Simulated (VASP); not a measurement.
# SiTe7 (P6/mmm) in VASP: a series of runs

SiTe7 is run at these levels: PBE; tasks: single point.

All numbers are computed with VASP 6.6.1; they aren't measurements. Logs are shortened: lines on timing, memory, paths and dates and some standing lists are left out, and cuts for length are marked.

### 1 The cell of the first run

It takes space group P6/mmm (No. 191, hexagonal). The conventional cell has a = 6.425 Å, b = 6.425 Å, c = 6.378 Å, α = 90.00°, β = 90.00°, γ = 120.00°. Si (site symmetry 6/mmm) has 14 Te at 3.19 to 3.56 Å within 4.2 Å. Within 4.1 Å of Te (site symmetry 2mm) lie 8 Te at 3.09 to 3.61 Å and 2 Si at 3.56 Å. Te (site symmetry 6/mmm) has 2 Si at 3.19 Å and 12 Te at 3.61 Å within 4.2 Å.

The cell was generated, and may not be a known phase.

### 2 Single point, PBE

Contents of INCAR:

```
SYSTEM = SiTe7
PREC     = Accurate       ! precision mode
ENCUT    = 500            ! plane-wave cutoff, eV
EDIFF    = 1E-6           ! SCF threshold, eV
ISMEAR   = 0              ! smearing method
SIGMA    = 0.2            ! smearing width, eV
LREAL    = .FALSE.        ! projectors in reciprocal space
LASPH    = .TRUE.         ! aspherical terms in the spheres
NELM     = 120            ! most SCF steps
ALGO     = Normal         ! electronic algorithm
ISIF     = 2              ! what is computed and relaxed
LWAVE    = .FALSE.        ! write WAVECAR
LCHARG   = .FALSE.        ! write CHGCAR
GGA      = PE             ! functional
NBANDS   = 33             ! bands
GGA_COMPAT= .FALSE.
```

Contents of KPOINTS:

```
regular mesh
0
G
  3 3 2
  0 0 0
```

Contents of POSCAR:

```
SiTe7
1.0
    6.4248811498      0.0000000031      0.0000000000
   -3.2124405776      5.5641102905      0.0000000000
    0.0000000000      0.0000000000      6.3775454025
Si Te
1 7
Direct
    0.0000000000      0.0000000000      0.0000000000
    0.5000000000      0.0000000000      0.7577524635
    0.0000000000      0.5000000000      0.7577524635
    0.5000000000      0.5000000000      0.7577524635
    0.0000000000      0.5000000000      0.2422475365
    0.5000000000      0.0000000000      0.2422475365
    0.5000000000      0.5000000000      0.2422475365
    0.0000000000      0.0000000000      0.5000000000
```

Potentials or basis: VASP PAW PBE potentials, release 64 (Si, Te).

Command:

```console
$ cat potpaw_PBE.64/Si/POTCAR potpaw_PBE.64/Te/POTCAR > POTCAR
$ mpirun -np 1 vasp_std > vasp.out
```

OUTCAR:

```text
SYSTEM = SiTe7
   PREC = Accurate
   ENCUT = 500
   EDIFF = 1E-6
   ISMEAR = 0
   LREAL = .FALSE.
   LASPH = .TRUE.
   NELM = 120
   ISIF = 2
   GGA = PE

 ion  position               nearest neighbor table
   1  0.000  0.000  0.000-   8 3.19   8 3.19
   2  0.500  0.000  0.758-   6 3.09   3 3.21   3 3.21   4 3.21   4 3.21   6 3.29   8 3.61   8 3.61

   3  0.000  0.500  0.758-   5 3.09   4 3.21   4 3.21   2 3.21   2 3.21   5 3.29   8 3.61   8 3.61

   4  0.500  0.500  0.758-   7 3.09   3 3.21   3 3.21   2 3.21   2 3.21   7 3.29   8 3.61   8 3.61

   5  0.000  0.500  0.242-   3 3.09   7 3.21   7 3.21   6 3.21   6 3.21   3 3.29   8 3.61   8 3.61

   6  0.500  0.000  0.242-   2 3.09   5 3.21   5 3.21   7 3.21   7 3.21   2 3.29   8 3.61   8 3.61

   7  0.500  0.500  0.242-   4 3.09   5 3.21   5 3.21   6 3.21   6 3.21   4 3.29   8 3.61   8 3.61

   8  0.000  0.000  0.500-   1 3.19   1 3.19   6 3.61   2 3.61   2 3.61   6 3.61   7 3.61   4 3.61
                             4 3.61   7 3.61   5 3.61   3 3.61   3 3.61   5 3.61

  LATTYP: Found a hexagonal cell.
 ALAT       =     6.4248811498
 C/A-ratio  =     0.9926324322

  Lattice vectors:

 A1 = (   6.4248811498,   0.0000000031,   0.0000000000)
 A2 = (  -3.2124405776,   5.5641102905,   0.0000000000)
 A3 = (   0.0000000000,   0.0000000000,   6.3775454025)

Analysis of symmetry for initial positions (statically):
=====================================================================
 Subroutine PRICEL returns:
 Original cell was already a primitive cell.

 Routine SETGRP: Setting up the symmetry group for a
 hexagonal supercell.

 Subroutine GETGRP returns: Found 24 space group operations
 (whereof 24 operations were pure point group operations)
 out of a pool of 24 trial point group operations.

The static configuration has the point symmetry D_6h.

Analysis of symmetry for dynamics (positions and initial velocities):
=====================================================================
 Subroutine PRICEL returns:
 Original cell was already a primitive cell.

 Routine SETGRP: Setting up the symmetry group for a
 hexagonal supercell.

 Subroutine GETGRP returns: Found 24 space group operations
 (whereof 24 operations were pure point group operations)
 out of a pool of 24 trial point group operations.

The dynamic configuration has the point symmetry D_6h.

 Subroutine INISYM returns: Found 24 space group operations
 (whereof 24 operations are pure point group operations),
 and found     1 'primitive' translations

----------------------------------------------------------------------------------------

                                     Primitive cell

  volume of cell :     227.9893

  direct lattice vectors                    reciprocal lattice vectors
     6.424881150  0.000000003  0.000000000     0.155644902  0.089861626  0.000000000
    -3.212440578  5.564110291  0.000000000    -0.000000000  0.179723253  0.000000000
     0.000000000  0.000000000  6.377545403     0.000000000  0.000000000  0.156800138

  length of vectors
     6.424881150  6.424881150  6.377545403     0.179723253  0.179723253  0.156800138

  position of ions in fractional coordinates (direct lattice)
     0.000000000  0.000000000  0.000000000
     0.500000000  0.000000000  0.757752463
     0.000000000  0.500000000  0.757752463
     0.500000000  0.500000000  0.757752463
     0.000000000  0.500000000  0.242247537
     0.500000000  0.000000000  0.242247537
     0.500000000  0.500000000  0.242247537
     0.000000000  0.000000000  0.500000000

  ion indices of the primitive-cell ions
   primitive index   ion index
                 1           1
                 2           2
                 3           3
                 4           4
                 5           5
                 6           6
                 7           7
                 8           8

----------------------------------------------------------------------------------------

 KPOINTS: regular mesh

Automatic generation of k-mesh.
 Grid dimensions read from file:
 generate k-points for:    3    3    2

 Generating k-lattice:

  Cartesian coordinates                     Fractional coordinates (reciprocal lattice)
     0.051881634  0.029953875  0.000000000     0.333333333  0.000000000  0.000000000
    -0.000000000  0.059907751  0.000000000     0.000000000  0.333333333  0.000000000
     0.000000000  0.000000000  0.078400069     0.000000000  0.000000000  0.500000000

  Length of vectors
     0.059907751  0.059907751  0.078400069

  Shift w.r.t. Gamma in fractional coordinates (k-lattice)
     0.000000000  0.000000000  0.000000000

 Subroutine IBZKPT returns following result:
 ===========================================

 Found      6 irreducible k-points:

 Following reciprocal coordinates:
            Coordinates               Weight
  0.000000  0.000000  0.000000      1.000000
  0.333333  0.000000  0.000000      6.000000
  0.333333  0.333333  0.000000      2.000000
  0.000000  0.000000  0.500000      1.000000
  0.333333  0.000000  0.500000      6.000000
  0.333333  0.333333  0.500000      2.000000
   k-points           NKPTS =      6   k-points in BZ     NKDIM =      6   number of bands    NBANDS=     33
   number of dos      NEDOS =    301   number of ions     NIONS =      8
   total plane-waves  NPLWV = 110592
   dimension x,y,z NGX =    48 NGY =   48 NGZ =   48
   dimension x,y,z NGXF=    96 NGYF=   96 NGZF=   96
   ions per type =               1   7
   NGX,Y,Z   is equivalent  to a cutoff of  12.42, 12.42, 12.51 a.u.
   NGXF,Y,Z  is equivalent  to a cutoff of  24.84, 24.84, 25.02 a.u.
 SYSTEM =  SiTe7
   PREC   = accura    normal or accurate (medium, high low for compatibility)
   ISTART =      0    job   : 0-new  1-cont  2-samecut
   ICHARG =      2    charge: 1-file 2-atom 10-const
   ISPIN  =      1    spin polarized calculation?
   LNONCOLLINEAR =      F non collinear calculations
   LSORBIT =      F    spin-orbit coupling
   LASPH  =      T    aspherical Exc in radial PAW
   ENCUT  =  500.0 eV  36.75 Ry    6.06 a.u.  11.71 11.71 11.63*2*pi/ulx,y,z
   NELM   =    120;   NELMIN=  2; NELMDL= -5     # of ELM steps
   EDIFF  = 0.1E-05   stopping-criterion for ELM
   LREAL  =      F    real-space projection
   EDIFFG = 0.1E-04   stopping-criterion for IOM
   NSW    =      0    number of steps for IOM
   IBRION =     -1    ionic relax: 0-MD 1-quasi-New 2-CG
   NFREE  =      0    steps in history (QN), initial steepest desc. (CG)
   ISIF   =      2    stress and relaxation
   ISYM   =      2    0-nonsym 1-usesym 2-fastsym
   POTIM  = 0.5000    time-step for ionic-motion
   TEBEG  =    0.0;   TEEND  =   0.0 temperature during run
   PSTRESS=    0.0 pullay stress
   NELECT =      46.0000    total number of electrons
   NUPDOWN=      -1.0000    fix difference up-down
   EMIN   =  10.00;   EMAX   =-10.00  energy-range for DOS
   EFERMI =   0.00;   METHOD = LEGACY
   ISMEAR =     0;   SIGMA  =   0.20  broadening in eV -4-tet -1-fermi 0-gaus
   EFERMI_NEDOS =   21; number of points for ismear=-14 and -15
   IALGO  =     38    algorithm
   IMIX   =      4    mixing-type and parameters
     AMIX     =   0.40;   BMIX     =  1.00
     AMIX_MAG =   1.60;   BMIX_MAG =  1.00
  volume/ion in A,a.u.               =      28.50       192.32
  Fermi-wavevector in a.u.,A,eV,Ry     =   0.960187  1.814491 12.544024  0.921960
  Thomas-Fermi vector in A             =   2.089450
   LORBIT       =      0    0 simple, 1 ext, 2 COOP (PROOUT), +10 PAW based schemes
   GGA     = PE    functional components
   LHFCALC =     F    Hartree Fock is set to
   AEXX    =    0.0000 exact exchange contribution
   IVDW    =     0    specifies the selected vdW correction
   LEPSILON=     F    determine dielectric tensor
   LRPA    =     F    only Hartree local field effects (RPA)
 non-spin polarized calculation
 Gauss-broadening in eV      SIGMA  =   0.20
  energy-cutoff  :      500.00
  volume of cell :      227.99
 maximum number of plane-waves:      5790
 NGX is ok and might be reduce to    48

 number of electron      46.0000001 magnetization

 Free energy of the ion-electron system (eV)
  ---------------------------------------------------
  ext. energy  EPLUGINS =         0.00000000
  ---------------------------------------------------
  free energy    TOTEN  =       -24.09321281 eV

  energy without entropy =      -23.96731716  energy(sigma->0) =      -24.03026499

 E-fermi :   7.2282     XC(G=0):  -9.8575

 val. band max:        7.1629604990   @ k =   0.3333   0.3333   0.5000
 cond. band min:       7.2567636336   @ k =   0.3333   0.0000   0.0000
 fundamental gap:      0.0938031346
 Fermi energy:         7.2282491023

 k-point     1 :       0.0000    0.0000    0.0000
  band No.  band energies     occupation
      1      -6.4878      2.00000
      2      -4.5472      2.00000
      3      -3.8324      2.00000
      4      -3.8324      2.00000
      5      -3.1326      2.00000
      6      -1.9736      2.00000
[... 25 lines left out ...]
     32      10.5816      0.00000
     33      11.4100      0.00000

 k-point     2 :       0.3333    0.0000    0.0000
  band No.  band energies     occupation
      1      -6.0591      2.00000
      2      -4.7405      2.00000
      3      -4.1691      2.00000
      4      -3.9221      2.00000
      5      -3.2740      2.00000
      6      -2.8401      2.00000
[... 25 lines left out ...]
     32      10.5634      0.00000
     33      11.2537      0.00000

 k-point     3 :       0.3333    0.3333    0.0000
  band No.  band energies     occupation
      1      -5.3862      2.00000
      2      -5.3862      2.00000
      3      -4.4655      2.00000
      4      -3.5724      2.00000
      5      -3.5724      2.00000
      6      -3.0111      2.00000
[... 25 lines left out ...]
     32      11.4248      0.00000
     33      11.6746      0.00000

 k-point     4 :       0.0000    0.0000    0.5000
  band No.  band energies     occupation
      1      -5.8251      2.00000
      2      -5.6804      2.00000
      3      -3.2809      2.00000
      4      -3.2809      2.00000
      5      -2.9108      2.00000
      6      -2.9108      2.00000
[... 25 lines left out ...]
     32      10.1322      0.00000
     33      11.9566      0.00000

 k-point     5 :       0.3333    0.0000    0.5000
  band No.  band energies     occupation
      1      -5.4338      2.00000
      2      -5.2328      2.00000
      3      -4.1228      2.00000
      4      -3.9280      2.00000
      5      -3.3593      2.00000
      6      -3.0055      2.00000
[... 25 lines left out ...]
     32       9.7734      0.00000
     33      12.8171      0.00000

 k-point     6 :       0.3333    0.3333    0.5000
  band No.  band energies     occupation
      1      -4.8251      2.00000
      2      -4.8251      2.00000
      3      -4.4988      2.00000
      4      -4.4988      2.00000
      5      -3.9529      2.00000
      6      -3.5499      2.00000
[... 25 lines left out ...]
     32       8.4403      0.00000
     33      13.3141      0.00000

------------------------ aborting loop because EDIFF is reached ----------------------------------------

  FORCE on cell =-STRESS in cart. coord.  units (eV):
  Direction    XX          YY          ZZ          XY          YZ          ZX
  --------------------------------------------------------------------------------------
  -------------------------------------------------------------------------------------
  Total       -0.1610935     -0.1610935     -0.1443053      0.0000000      0.0000000      0.0000000
  in kB       -1.1320726     -1.1320726     -1.0140950      0.0000000      0.0000000      0.0000000
  external PRESSURE =      -1.0927467 kB  Pullay stress =       0.0000000 kB

 VOLUME and BASIS-vectors are now :
 -----------------------------------------------------------------------------
  energy-cutoff  :      500.00
  volume of cell :      227.99
      direct lattice vectors                 reciprocal lattice vectors
     6.424881150  0.000000003  0.000000000     0.155644902  0.089861626  0.000000000
    -3.212440578  5.564110291  0.000000000    -0.000000000  0.179723253  0.000000000
     0.000000000  0.000000000  6.377545403     0.000000000  0.000000000  0.156800138

 POSITION                                       TOTAL-FORCE (eV/Angst)
 -----------------------------------------------------------------------------------
      0.00000      0.00000      0.00000        -0.000000      0.000000      0.000000
      3.21244      0.00000      4.83260         0.000000     -0.000000     -0.004282
     -1.60622      2.78206      4.83260        -0.000000     -0.000000     -0.004282
      1.60622      2.78206      4.83260         0.000000      0.000000     -0.004282
     -1.60622      2.78206      1.54494        -0.000000     -0.000000      0.004282
      3.21244      0.00000      1.54494        -0.000000      0.000000      0.004282
      1.60622      2.78206      1.54494         0.000000     -0.000000      0.004282
      0.00000      0.00000      3.18877        -0.000000      0.000000      0.000000
 -----------------------------------------------------------------------------------
    total drift:                               -0.000000      0.000000      0.000000

  FREE ENERGIE OF THE ION-ELECTRON SYSTEM (eV)
  ---------------------------------------------------
  free  energy   TOTEN  =       -24.0932128123 eV

  energy  without entropy=      -23.9673171614  energy(sigma->0) =      -24.03026499
```

It took 54 s on 1 thread of Intel Xeon 8481C, shared host; peak memory 0.32 GiB.

What came out:

```
Free energy            : -24.0932 eV
Pressure               : -0.1 GPa
Largest force          : 0.004 eV/Å
Band gap on the k mesh : zero (bands 23 and 24 overlap by 1.31 eV)
```

Forces on the atoms (eV/Å):
```
Si   0.000  0.000  0.000
Te   0.000  0.000 -0.004
Te   0.000  0.000 -0.004
Te   0.000  0.000 -0.004
Te   0.000  0.000  0.004
Te   0.000  0.000  0.004
Te   0.000  0.000  0.004
Te   0.000  0.000  0.000
```

Caveat: the k points lie up to 0.49 Å⁻¹ apart, too coarse for converged energies and pressures of a metal; spin-orbit coupling is left out, which moves the levels of the heavy elements.

### 3 Single point, PBE

This run uses another cell than the first one, of 31.68 Å³/atom.

Contents of INCAR:

```
PREC = Accurate
ENCUT = 500
EDIFF = 1E-6
ISMEAR = 0
SIGMA = 0.2
LREAL = False
LASPH = True
NELM = 120
ALGO = Normal
ISIF = 2
LWAVE = False
LCHARG = False
GGA = PE
NBANDS = 33
GGA_COMPAT = False
```

Contents of KPOINTS:

```
regular mesh
0
Gamma
  4 4 2
```

Contents of POSCAR:

```
SiTe7
1.0
    5.4213268060      0.0000000000      0.0000000000
   -2.7106634030      4.6950067362      0.0000000000
    0.0000000000      0.0000000000      9.9576948240
Si Te
1 7
Direct
    0.0000000000      0.0000000000      0.0000000000
    0.3333333333      0.6666666667      0.0000000000
    0.6666666667      0.3333333333      0.0000000000
    0.3333333333      0.6666666667      0.3128846615
    0.3333333333      0.6666666667      0.6871153385
    0.6666666667      0.3333333333      0.6871153385
    0.6666666667      0.3333333333      0.3128846615
    0.0000000000      0.0000000000      0.5000000000
```

Potentials or basis: VASP PAW PBE potentials, release 64 (Si, Te).

Command:

```console
$ cat potpaw_PBE.64/Si/POTCAR potpaw_PBE.64/Te/POTCAR > POTCAR
$ mpirun -np 1 vasp_std > vasp.out
```

Run time: 72 s. Hardware: 1 thread of Intel Xeon (Emerald Rapids), shared host; peak memory 0.36 GiB.

It converged, with:

| Property | Result |
| --- | --- |
| Free energy | -23.7284 eV |
| Pressure | -0.3 GPa |
| Largest force | 0.015 eV/Å |
| Band gap on the k mesh | zero (bands 23 and 24 overlap by 0.79 eV) |

Forces on the atoms (eV/Å):
```
Si   0.000  0.000  0.000
Te   0.000  0.000  0.000
Te   0.000  0.000  0.000
Te   0.000  0.000  0.015
Te   0.000  0.000 -0.015
Te   0.000  0.000 -0.015
Te   0.000  0.000  0.015
Te   0.000  0.000  0.000
```

Levels at points of the mesh, in eV from the Fermi level:
```csv
k point,band 20,band 21,band 22,band 23,band 24,band 25,band 26,band 27
"(0.00, 0.00, 0.00)",-2.57,-2.30,-1.51,-1.13,-0.55,-0.55,0.66,1.24
"(0.50, 0.00, 0.00)",-0.74,-0.41,-0.29,0.24,0.25,0.31,1.07,1.37
"(0.00, 0.00, 0.50)",-2.75,-2.51,-1.05,-0.81,-0.31,-0.31,0.51,0.85
"(0.50, 0.00, 0.50)",-0.88,-0.70,-0.15,-0.06,0.24,0.30,0.57,0.77
```

Caveat: spin-orbit coupling is left out, which moves the levels of the heavy elements.

The gap in the log of VASP goes by the Fermi energy; the results here count the filled bands.